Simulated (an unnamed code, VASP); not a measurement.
## BN in VASP and in the unnamed code

```
B N
1.0
     0.00000    2.15443    2.15443
     2.15443    0.00000    2.15443
     2.15443    2.15443    0.00000
B N
1 1
Direct
  0.00000 0.00000 0.00000
  0.50000 0.50000 0.50000
```

Alike in both runs: task relaxation of cell and atoms; functional PBE; k mesh 16 × 16 × 16; occupations fermi-dirac, width 0.05 eV; no spin polarisation.

```csv
,VASP,unnamed code
version,VASP 6.6.1,unnamed code
potentials or method,"VASP PAW PBE potentials, release 64 (B, N)","PAW with the unnamed code's default frozen-core files, scalar-relativistic"
plane-wave cutoff (eV),600,420
valence electrons in the cell,8,8
```

|  | VASP | unnamed code | unnamed code less VASP |
| --- | --- | --- | --- |
| relaxed volume (Å³/atom) | 5.38 | 5.38 | -0.006 |
| relaxed cell length with the largest relative difference (Å) | 2.478 | 2.477 | -0.0009 |

Noted on VASP's run: the volume moved by over 15 %.

How long it took:

- unnamed code: 15 s of wall time on 1 thread of an Arm Neoverse V1, started by `dft run input.yaml --threads 1 --pin off --max-ram 3584MiB --backend cpu --events-out ev --progress --plain --runs-dir out`.

Each run was timed once on a shared host, so it is rough. The unnamed code's time covers its whole relaxation, of 9 steps. The unnamed code was a development build. These times show the scale of the cost.
